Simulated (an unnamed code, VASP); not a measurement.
**Two plane-wave programs on As**

```
As
1.0
     1.87409   -5.64457    0.00000
     1.87409    5.64457    0.00000
     0.00000    0.00000    4.54760
As
4
Direct
  0.10741 0.89259 0.93507
  0.60741 0.39259 0.56493
  0.89259 0.10741 0.06493
  0.39259 0.60741 0.43507
```

Alike in both runs: functional PBE; k mesh 6 × 6 × 4; occupations gaussian, width 0.1 eV; no spin polarisation.

The unnamed code relaxed the structure, and its values are those at the end. VASP's run is a single point on that final structure, the one shown.

|  | VASP | unnamed code |
| --- | --- | --- |
| version | VASP 6.6.1 | unnamed code |
| potentials or method | VASP PAW PBE potentials, release 64 (As) | scalar-relativistic, plane waves, PAW |
| plane-wave cutoff (eV) | 520 | 420 |
| valence electrons in the cell | 20 | 60 |

VASP gave:

```
gap on the k mesh at the Fermi level (eV) : 0.10
least direct gap on the mesh (eV)         : 0.10
pressure (GPa)                            : 0.4
rms of the force components (eV/Å)        : 0.034
```

Q: Which values does the unnamed code return?

A: gap on the k mesh at the Fermi level (eV): 0.09; least direct gap on the mesh (eV): 0.09; pressure (GPa): 0.1; rms of the force components (eV/Å): 0.005.

VASP's potentials hold 20 valence electrons a cell and the unnamed code's 60, so a difference there can come from the potentials and not from the codes.

How long it took:

- unnamed code: 87 s of wall time on 1 thread of an Intel Xeon at 2.5 GHz (Skylake/Cascade Lake), started by `dft run input.yaml --threads 1 --pin off --max-ram 2560MiB --backend cpu --events-out ev --progress --plain --runs-dir out`.

Each time is that of a single run on a host shared with other jobs, which can slow it. The unnamed code's time covers its whole relaxation, of 6 steps. The unnamed code was a development build. These times show the scale of the cost.
